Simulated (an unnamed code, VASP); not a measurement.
# Two plane-wave programs on TiO2

```
Ti O
1.0
     4.58407    0.00000    0.00000
     0.00000    4.58407    0.00000
     0.00000    0.00000    2.95133
Ti O
2 4
Direct
  0.00000 0.00000 0.00000
  0.50000 0.50000 0.50000
  0.30431 0.30431 0.00000
  0.69569 0.69569 0.00000
  0.19569 0.80431 0.50000
  0.80431 0.19569 0.50000
```

Alike in both runs: functional r2SCAN; dispersion rVV10; k mesh 6 × 6 × 10; occupations gaussian, width 0.02 eV; no spin polarisation.

The unnamed code relaxed the structure, and its values are those at the end. VASP's run is a single point on that final structure, the one shown.

|  | VASP | unnamed code |
| --- | --- | --- |
| version | VASP 6.6.1 | unnamed code |
| potentials or method | VASP PAW PBE potentials, release 64 (Ti_sv, O) | scalar-relativistic, plane waves, PAW |
| plane-wave cutoff (eV) | 660 | 500 |
| valence electrons in the cell | 48 | 48 |

VASP gave:

- gap on the k mesh at the Fermi level (eV): 2.23
- least direct gap on the mesh (eV): 2.23
- pressure (GPa): 1.0
- rms of the force components (eV/Å): 0.014

Problem. Estimate the unnamed code's values.

Solution. gap on the k mesh at the Fermi level (eV): 2.22; least direct gap on the mesh (eV): 2.22; pressure (GPa): 0.0; rms of the force components (eV/Å): 0.001.

VASP's potentials were made for PBE, not for r2SCAN.

How long it took:

|  | unnamed code | VASP |
| --- | --- | --- |
| wall time | 4 s | not given |
| run on | 8 threads | 1 core |
| processor | AMD EPYC 9R45 (Zen 5) | virtual AMD Turin |
| launch command | `dft run input.yaml --threads 8 --pin off --max-ram 20480MiB --backend cpu --events-out ev --progress --plain --runs-dir out` | `mpirun -np 1 vasp_std > vasp.out` |

Each time is that of a single run on a shared host, so it is rough. The unnamed code's time covers its whole relaxation, of 4 steps. The unnamed code was a development build. These times show the scale of the cost.
